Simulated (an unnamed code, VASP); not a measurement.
## PtCl4: VASP beside the unnamed code

File POSCAR:

```
PtCl4
1.0
   -4.0988470000      4.0988470000      3.6604360000
    4.0988470000     -4.0988470000      3.6604360000
    4.0988470000      4.0988470000     -3.6604360000
Cl Pt
8 2
Direct
    0.3520000000      0.7950000000      0.5570000000
    0.7950000000      0.7380000000      0.4430000000
    0.7380000000      0.7950000000      0.9430000000
    0.7950000000      0.3520000000      0.0570000000
    0.6480000000      0.2050000000      0.4430000000
    0.2050000000      0.6480000000      0.9430000000
    0.2620000000      0.2050000000      0.0570000000
    0.2050000000      0.2620000000      0.5570000000
    0.1250000000      0.8750000000      0.2500000000
    0.8750000000      0.1250000000      0.7500000000
```

The input INCAR.step1:

```
SYSTEM = PtCl4
  PREC = Accurate
  ENCUT = 520
  ISMEAR = 1
  SIGMA = 0.0626
  LREAL = .False.
  LASPH = .True.
  NELM = 100
  NBANDS = 49
  GGA = PE
  ALGO = Normal
  EDIFF = 1E-4
  LWAVE = .True.
  LCHARG = .False.
```

INCAR.step2

```
SYSTEM = PtCl4
  PREC = Accurate
  ENCUT = 520
  EDIFF = 1E-6
  ISMEAR = 1
  SIGMA = 0.0626
  LREAL = .False.
  LASPH = .True.
  NELM = 100
  ALGO = Normal
  ISIF = 2
  LWAVE = .False.
  LCHARG = .False.
  METAGGA = R2SCAN
  LMIXTAU = .True.
  NBANDS = 49
  ISTART = 1
```

KPOINTS

```
Automatic mesh
0
Gamma
  5 5 5
  0 0 0
```

Input for the unnamed code:

```yaml
crystal:
  lattice:
    - [-4.098847, 4.098847, 3.660436]
    - [4.098847, -4.098847, 3.660436]
    - [4.098847, 4.098847, -3.660436]
  atoms:
    - { symbol: Cl, position: [0.352, 0.795, 0.557] }
    - { symbol: Cl, position: [0.795, 0.738, 0.443] }
    - { symbol: Cl, position: [0.738, 0.795, 0.943] }
    - { symbol: Cl, position: [0.795, 0.352, 0.057] }
    - { symbol: Cl, position: [0.648, 0.205, 0.443] }
    - { symbol: Cl, position: [0.205, 0.648, 0.943] }
    - { symbol: Cl, position: [0.262, 0.205, 0.057] }
    - { symbol: Cl, position: [0.205, 0.262, 0.557] }
    - { symbol: Pt, position: [0.125, 0.875, 0.25] }
    - { symbol: Pt, position: [0.875, 0.125, 0.75] }
  symmetry: { tolerance: 0.0003 }
kpoints:
  mp_grid: { grid: [5, 5, 5], shift: [0, 0, 0] }
  band_path:
    path:
      - [0.0, 0.0, 0.0]
      - [0.0, 0.0, 0.5]
      - [-0.5, 0.5, 0.5]
      - [0.0, 0.0, 0.0]
      - [0.44938029, 0.44938029, -0.44938029]
    npoints: 13
magnetization:
  spin_polarized: false
scf:
  occupations: { method: methfessel_paxton, width: 0.0626 }
  lower_state_search: "off"
  max_iter: 200
hamiltonian:
  pseudopotentials: { kind: paw }
  xc: r2scan
basis:
  ecutwfc: 500
  fft_grid_basis: typed
output:
  forces: true
  stress: true
  eigenvalues: true
  bader: true
  populations: true
  elf: true
  write_potential: true
  volumetric_format: npy
  dos:
    e_range: [-12, 8]
    de: 0.05
    projected: { site_lists: { Cl: [Cl], Pt: [Pt] } }
checkpoint:
  read: saved_state
```

Alike in both runs: task single point; functional r2SCAN; k mesh 5 × 5 × 5; occupations methfessel-paxton of order 1, width 0.0626 eV; no spin polarisation.

```csv
,VASP,unnamed code
version,VASP 6.6.1,unnamed code
potentials or method,"VASP PAW PBE potentials, release 64 (Cl, Pt)",PAW plane waves
plane-wave cutoff (eV),520,500
valence electrons in the cell,76,92
```

```csv
,VASP,unnamed code,unnamed code less VASP
pressure (GPa),-8.7,-8.6,+0.12
"traceless stress, the component that is largest in VASP (GPa)",6.80,6.81,+0.014
rms of the force components (eV/Å),0.745,0.746,+0.0006
```

VASP's potentials were made for PBE, not for r2SCAN. Atom by atom the forces differ by 0.001 eV/Å (rms over components). VASP's potentials hold 76 valence electrons a cell and the unnamed code's 92, so a difference there can come from the potentials and not from the codes.

Spin-orbit coupling is off throughout.
